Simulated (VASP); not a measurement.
TiC: single point with PBE+D3(BJ)

The system is TiC.

```
Ti C
1.0
     0.00000    2.14534    2.14534
     2.14534    0.00000    2.14534
     2.14534    2.14534    0.00000
Ti C
1 1
Cartesian
  0.0000 0.0000 0.0000
  2.1453 2.1453 2.1453
```

```
Program             : VASP 6.6.1
Task                : single point
Functional          : PBE
Dispersion          : D3(BJ)
Potentials or basis : VASP PAW PBE potentials, release 64 (Ti_sv, C)
Cutoff              : 600 eV
k mesh              : 16 × 16 × 16
Occupations         : gaussian, width 0.1 eV
Spin                : no spin polarisation
```

| Item | Value |
| --- | --- |
| Pressure | 0.2 GPa |
| Band gap on the k mesh | zero (bands 8 and 9 overlap by 1.11 eV) |
| Dispersion energy per atom | -0.459 eV |

Levels at points of the mesh, in eV from the Fermi level:
```tsv
k point	band 5	band 6	band 7	band 8	band 9	band 10	band 11	band 12
(0.00, 0.00, 0.00)	-12.52	0.71	0.71	0.71	1.72	1.72	1.72	1.78
(0.50, 0.00, 0.00)	-8.91	-5.96	-2.98	-2.98	3.04	3.04	4.27	8.38
(0.50, 0.50, 0.00)	-10.22	-3.44	-1.69	-0.01	-0.01	2.82	3.66	3.66
```

Run time: 27 s on 1 thread of Intel(R) Xeon(R) Processor (Emerald Rapids), on a shared host, peak memory 0.19 GiB.
